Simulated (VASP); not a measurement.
# Au (P6_3/mmc) in VASP: a series of runs

The runs below take Au through single point, with LDA.

Program: VASP 6.6.1. These are calculated values, not measurements. Logs are shortened: lines on timing, memory, paths and dates and some standing lists are left out, and cuts for length are marked.

### Step 1. The cell of the first run

The structure is hexagonal, space group P6_3/mmc (No. 194). Conventional cell: a = 2.813 Å, b = 2.813 Å, c = 4.880 Å, α = 90.00°, β = 90.00°, γ = 120.00°. Within 3.7 Å of Au (site symmetry -6m2) lie 12 Au at 2.81 to 2.93 Å.

This isn't the form of Au at room conditions, which is fcc.

### Step 2. Single point, LDA (strain -0.030 along x and y, +0.000 along z)

File INCAR:

```
SYSTEM = Au
  PREC = Accurate
  ENCUT = 500
  EDIFF = 1E-6
  ISMEAR = 0
  SIGMA = 0.15
  LREAL = .FALSE.
  LASPH = .TRUE.
  NELM = 120
  ALGO = Normal
  ISIF = 2
  LWAVE = .FALSE.
  LCHARG = .FALSE.
  NBANDS = 18
  GGA_COMPAT = .FALSE.
```

File KPOINTS:

```
Automatic mesh
0
G
  18 18 10
  0 0 0
```

File POSCAR:

```
Au
1.0
    2.8129984581      0.0000000000      0.0000000000
   -1.4064992291      2.4361281255      0.0000000000
    0.0000000000      0.0000000000      4.8800000000
Au
2
Direct
    0.3333333333      0.6666666667      0.7500000000
    0.6666666667      0.3333333333      0.2500000000
```

Potentials or basis: VASP PAW LDA potentials, release 64 (Au).

The run is started by

```sh
$ cat potpaw_LDA.64/Au/POTCAR > POTCAR
$ mpirun -np 1 vasp_std > vasp.out
```

OUTCAR:

```text
SYSTEM = Au
   PREC = Accurate
   ENCUT = 500
   EDIFF = 1E-6
   ISMEAR = 0
   LREAL = .FALSE.
   LASPH = .TRUE.
   NELM = 120
   ISIF = 2

 ion  position               nearest neighbor table
   1  0.333  0.667  0.750-   2 2.93   2 2.93   2 2.93   2 2.93   2 2.93   2 2.93
   2  0.667  0.333  0.250-   1 2.93   1 2.93   1 2.93   1 2.93   1 2.93   1 2.93

  LATTYP: Found a hexagonal cell.
 ALAT       =     2.8129984581
 C/A-ratio  =     1.7348036526

  Lattice vectors:

 A1 = (   2.8129984581,   0.0000000000,   0.0000000000)
 A2 = (  -1.4064992291,   2.4361281255,   0.0000000000)
 A3 = (   0.0000000000,   0.0000000000,   4.8800000000)

Analysis of symmetry for initial positions (statically):
=====================================================================
 Subroutine PRICEL returns:
 Original cell was already a primitive cell.

 Routine SETGRP: Setting up the symmetry group for a
 hexagonal supercell.

 Subroutine GETGRP returns: Found 24 space group operations
 (whereof 12 operations were pure point group operations)
 out of a pool of 24 trial point group operations.

The static configuration has the point symmetry D_3d.
 The point group associated with its full space group is D_6h.

Analysis of symmetry for dynamics (positions and initial velocities):
=====================================================================
 Subroutine PRICEL returns:
 Original cell was already a primitive cell.

 Routine SETGRP: Setting up the symmetry group for a
 hexagonal supercell.

 Subroutine GETGRP returns: Found 24 space group operations
 (whereof 12 operations were pure point group operations)
 out of a pool of 24 trial point group operations.

The dynamic configuration has the point symmetry D_3d.
 The point group associated with its full space group is D_6h.

 Subroutine INISYM returns: Found 24 space group operations
 (whereof 12 operations are pure point group operations),
 and found     1 'primitive' translations

----------------------------------------------------------------------------------------

                                     Primitive cell

  volume of cell :      33.4418

  direct lattice vectors                    reciprocal lattice vectors
     2.812998458  0.000000000  0.000000000     0.355492552  0.205243720  0.000000000
    -1.406499229  2.436128125  0.000000000     0.000000000  0.410487441  0.000000000
     0.000000000  0.000000000  4.880000000     0.000000000  0.000000000  0.204918033

  length of vectors
     2.812998458  2.812998458  4.880000000     0.410487441  0.410487441  0.204918033

  position of ions in fractional coordinates (direct lattice)
     0.333333333  0.666666667  0.750000000
     0.666666667  0.333333333  0.250000000

  ion indices of the primitive-cell ions
   primitive index   ion index
                 1           1
                 2           2

----------------------------------------------------------------------------------------

 KPOINTS: Automatic mesh

Automatic generation of k-mesh.
 Grid dimensions read from file:
 generate k-points for:   18   18   10

 Generating k-lattice:

  Cartesian coordinates                     Fractional coordinates (reciprocal lattice)
     0.019749586  0.011402429  0.000000000     0.055555556  0.000000000  0.000000000
     0.000000000  0.022804858  0.000000000     0.000000000  0.055555556  0.000000000
     0.000000000  0.000000000  0.020491803     0.000000000  0.000000000  0.100000000

  Length of vectors
     0.022804858  0.022804858  0.020491803

  Shift w.r.t. Gamma in fractional coordinates (k-lattice)
     0.000000000  0.000000000  0.000000000

 Subroutine IBZKPT returns following result:
 ===========================================

 Found    222 irreducible k-points:

 Following reciprocal coordinates:
            Coordinates               Weight
  0.000000  0.000000  0.000000      1.000000
  0.055556 -0.000000  0.000000      6.000000
  0.111111 -0.000000  0.000000      6.000000
  0.166667  0.000000  0.000000      6.000000
  0.222222 -0.000000  0.000000      6.000000
  0.277778 -0.000000  0.000000      6.000000
[... 16 lines left out ...]
  0.333333  0.111111  0.000000     12.000000
  0.388889  0.111111  0.000000     12.000000
 [... further k-points ...]
   k-points           NKPTS =    222   k-points in BZ     NKDIM =    222   number of bands    NBANDS=     18
   number of dos      NEDOS =    301   number of ions     NIONS =      2
   total plane-waves  NPLWV =  20736
   dimension x,y,z NGX =    24 NGY =   24 NGZ =   36
   dimension x,y,z NGXF=    48 NGYF=   48 NGZF=   72
   ions per type =               2
   NGX,Y,Z   is equivalent  to a cutoff of  14.18, 14.18, 12.26 a.u.
   NGXF,Y,Z  is equivalent  to a cutoff of  28.37, 28.37, 24.53 a.u.
 SYSTEM =  Au
   PREC   = accura    normal or accurate (medium, high low for compatibility)
   ISTART =      0    job   : 0-new  1-cont  2-samecut
   ICHARG =      2    charge: 1-file 2-atom 10-const
   ISPIN  =      1    spin polarized calculation?
   LNONCOLLINEAR =      F non collinear calculations
   LSORBIT =      F    spin-orbit coupling
   LASPH  =      T    aspherical Exc in radial PAW
   ENCUT  =  500.0 eV  36.75 Ry    6.06 a.u.   5.13  5.13  8.90*2*pi/ulx,y,z
   NELM   =    120;   NELMIN=  2; NELMDL= -5     # of ELM steps
   EDIFF  = 0.1E-05   stopping-criterion for ELM
   LREAL  =      F    real-space projection
   EDIFFG = 0.1E-04   stopping-criterion for IOM
   NSW    =      0    number of steps for IOM
   IBRION =     -1    ionic relax: 0-MD 1-quasi-New 2-CG
   NFREE  =      0    steps in history (QN), initial steepest desc. (CG)
   ISIF   =      2    stress and relaxation
   ISYM   =      2    0-nonsym 1-usesym 2-fastsym
   POTIM  = 0.5000    time-step for ionic-motion
   TEBEG  =    0.0;   TEEND  =   0.0 temperature during run
   PSTRESS=    0.0 pullay stress
   NELECT =      22.0000    total number of electrons
   NUPDOWN=      -1.0000    fix difference up-down
   EMIN   =  10.00;   EMAX   =-10.00  energy-range for DOS
   EFERMI =   0.00;   METHOD = LEGACY
   ISMEAR =     0;   SIGMA  =   0.15  broadening in eV -4-tet -1-fermi 0-gaus
   EFERMI_NEDOS =   21; number of points for ismear=-14 and -15
   IALGO  =     38    algorithm
   IMIX   =      4    mixing-type and parameters
     AMIX     =   0.40;   BMIX     =  1.00
     AMIX_MAG =   1.60;   BMIX_MAG =  1.00
  volume/ion in A,a.u.               =      16.72       112.84
  Fermi-wavevector in a.u.,A,eV,Ry     =   1.423812  2.690614 27.582274  2.027240
  Thomas-Fermi vector in A             =   2.544370
   LORBIT       =      0    0 simple, 1 ext, 2 COOP (PROOUT), +10 PAW based schemes
   GGA     = CA    functional components
   LHFCALC =     F    Hartree Fock is set to
   AEXX    =    0.0000 exact exchange contribution
   IVDW    =     0    specifies the selected vdW correction
   LEPSILON=     F    determine dielectric tensor
   LRPA    =     F    only Hartree local field effects (RPA)
 non-spin polarized calculation
 Gauss-broadening in eV      SIGMA  =   0.15
  energy-cutoff  :      500.00
  volume of cell :       33.44
 maximum number of plane-waves:       866
 NGX is ok and might be reduce to    24

 number of electron      21.9999994 magnetization

 Free energy of the ion-electron system (eV)
  ---------------------------------------------------
  ext. energy  EPLUGINS =         0.00000000
  ---------------------------------------------------
  free energy    TOTEN  =        -8.86845848 eV

  energy without entropy =       -8.85988577  energy(sigma->0) =       -8.86417212

 E-fermi :   9.6265     XC(G=0): -13.0909

 val. band max:        9.5457087948   @ k =   0.4444   0.0556   0.3000
 cond. band min:       9.6281142254   @ k =   0.3333   0.1667   0.0000
 fundamental gap:      0.0824054306
 Fermi energy:         9.6264502300

 k-point     1 :       0.0000    0.0000    0.0000
  band No.  band energies     occupation
      1      -0.5132      2.00000
      2       1.8650      2.00000
      3       4.4087      2.00000
      4       4.8732      2.00000
      5       4.8732      2.00000
      6       5.1582      2.00000
[... 10 lines left out ...]
     17      28.7374      0.00000
     18      28.7374      0.00000

 k-point     2 :       0.0556   -0.0000    0.0000
  band No.  band energies     occupation
      1      -0.4095      2.00000
      2       1.9556      2.00000
      3       4.4097      2.00000
      4       4.8640      2.00000
      5       4.9446      2.00000
      6       5.1165      2.00000
[... 10 lines left out ...]
     17      28.1067      0.00000
     18      28.1646      0.00000

 k-point     3 :       0.1111   -0.0000    0.0000
  band No.  band energies     occupation
      1      -0.1055      2.00000
      2       2.2112      2.00000
      3       4.3684      2.00000
      4       4.8697      2.00000
      5       5.0384      2.00000
      6       5.1548      2.00000
[... 10 lines left out ...]
     17      26.9984      0.00000
     18      27.7469      0.00000

 k-point     4 :       0.1667    0.0000    0.0000
  band No.  band energies     occupation
      1       0.3747      2.00000
      2       2.5676      2.00000
      3       4.2735      2.00000
      4       4.7641      2.00000
      5       5.0997      2.00000
      6       5.1767      2.00000
[... 375 lines left out ...]
      4       4.4509      2.00000
      5       4.8808      2.00000
      6       4.9418      2.00000
[... 10 lines left out ...]
     17      23.5347      0.00000
     18      25.3992      0.00000

 k-point    23 :       0.3333    0.1111    0.0000
  band No.  band energies     occupation
      1       2.6844      2.00000
      2       2.8993      2.00000
      3       3.3517      2.00000
      4       4.8357      2.00000
      5       4.8846      2.00000
      6       5.2004      2.00000
[... 10 lines left out ...]
     17      22.5793      0.00000
     18      24.7583      0.00000

 k-point    24 :       0.3889    0.1111    0.0000
  band No.  band energies     occupation
      1       2.7441      2.00000
      2       2.8134      2.00000
      3       3.1946      2.00000
      4       4.8928      2.00000
      5       5.0989      2.00000
      6       5.1991      2.00000
[... 10 lines left out ...]
     17      21.7560      0.00000
     18      24.3764      0.00000

 [... further k-points ...]
[... 5 lines left out ...]
  --------------------------------------------------------------------------------------
  -------------------------------------------------------------------------------------
  Total        0.0770782      0.0770782     -0.5094826     -0.0000000      0.0000000      0.0000000
  in kB        3.6927744      3.6927744    -24.4090268     -0.0000000      0.0000000      0.0000000
  external PRESSURE =      -5.6744927 kB  Pullay stress =       0.0000000 kB

 VOLUME and BASIS-vectors are now :
 -----------------------------------------------------------------------------
  energy-cutoff  :      500.00
  volume of cell :       33.44
      direct lattice vectors                 reciprocal lattice vectors
     2.812998458  0.000000000  0.000000000     0.355492552  0.205243720  0.000000000
    -1.406499229  2.436128125  0.000000000     0.000000000  0.410487441  0.000000000
     0.000000000  0.000000000  4.880000000     0.000000000  0.000000000  0.204918033

 POSITION                                       TOTAL-FORCE (eV/Angst)
 -----------------------------------------------------------------------------------
     -0.00000      1.62409      3.66000        -0.000000      0.000000      0.000000
      1.40650      0.81204      1.22000         0.000000     -0.000000      0.000000
 -----------------------------------------------------------------------------------
    total drift:                               -0.000000      0.000000     -0.000000

  FREE ENERGIE OF THE ION-ELECTRON SYSTEM (eV)
  ---------------------------------------------------
  free  energy   TOTEN  =        -8.8684584764 eV

  energy  without entropy=       -8.8598857662  energy(sigma->0) =       -8.86417212
```

Wall time 47 s (1 thread of Intel Xeon (Emerald Rapids), shared host); peak memory 0.22 GiB.

What came out:

```
Free energy            : -8.8685 eV
Pressure               : -0.6 GPa
Band gap on the k mesh : zero (bands 11 and 12 overlap by 7.12 eV)
```

Levels at points of the mesh, in eV from the Fermi level:
```tsv
k point	band 7	band 8	band 9	band 10	band 11	band 12	band 13	band 14	band 15	band 16
(0.00, 0.00, 0.00)	-4.47	-3.50	-3.50	-2.23	-2.23	-1.53	2.33	14.71	15.06	16.72
(0.50, 0.00, 0.00)	-3.77	-2.07	-1.79	-1.63	0.42	1.75	5.56	7.12	7.31	10.70
(0.00, 0.00, 0.50)	-4.76	-4.76	-2.70	-2.70	-2.70	-2.70	9.99	9.99	15.01	15.01
(0.50, 0.00, 0.50)	-2.53	-2.53	-1.70	-1.70	0.38	0.38	4.15	4.15	12.77	12.77
```

Caveat: the cell differs from its parent crystal (strain -0.030 along x and y, +0.000 along z); spin-orbit coupling is left out, which moves the levels of the heavy elements.

### Step 3. Single point, LDA (strain -0.015 along x and y, -0.030 along z)

File INCAR:

```
  ALGO = Normal
  EDIFF = 1E-6
  ENCUT = 500
  GGA = CA
  GGA_COMPAT = F
  ISIF = 2
  ISMEAR = 0
  LASPH = T
  LCHARG = F
  LREAL = F
  LWAVE = F
  NBANDS = 18
  NELM = 120
  PREC = Accurate
  SIGMA = 0.15
```

File KPOINTS:

```
k-points
0
Gamma
  18 18 10
```

File POSCAR:

```
Au
1.0
    2.8564984343      0.0000000000      0.0000000000
   -1.4282492171      2.4738002100      0.0000000000
    0.0000000000      0.0000000000      4.7336000000
Au
2
Direct
    0.3333333333      0.6666666667      0.7500000000
    0.6666666667      0.3333333333      0.2500000000
```

Potentials or basis: VASP PAW LDA potentials, release 64 (Au).

The run is started by

```sh
$ cat potpaw_LDA.64/Au/POTCAR > POTCAR
$ mpirun -np 1 vasp_std > vasp.out
```

Run time: 52 s. Hardware: 1 thread of Intel Xeon (Emerald Rapids), shared host; peak memory 0.22 GiB.

The run converged. Its results:

- Free energy: -8.8740 eV
- Pressure: -1.1 GPa
- Band gap on the k mesh: zero (bands 11 and 12 overlap by 7.05 eV)

Stress tensor (GPa, compression positive):
```
-1.40  0.00  0.00
 0.00 -1.40  0.00
 0.00  0.00 -0.45
```

Levels at points of the mesh, in eV from the Fermi level:
```tsv
k point	band 7	band 8	band 9	band 10	band 11	band 12	band 13	band 14	band 15	band 16
(0.00, 0.00, 0.00)	-4.29	-3.65	-3.65	-2.16	-2.16	-1.13	2.98	14.53	15.95	16.82
(0.50, 0.00, 0.00)	-3.82	-1.88	-1.87	-1.67	0.38	1.60	5.90	7.45	7.59	10.22
(0.00, 0.00, 0.50)	-4.69	-4.69	-2.64	-2.64	-2.64	-2.64	11.09	11.09	14.83	14.83
(0.50, 0.00, 0.50)	-2.42	-2.42	-1.75	-1.75	0.42	0.42	4.08	4.08	13.50	13.50
```

Caveat: the cell differs from its parent crystal (strain -0.015 along x and y, -0.030 along z); spin-orbit coupling is left out, which moves the levels of the heavy elements.

The gap in the log of VASP goes by the Fermi energy; the results here count the filled bands.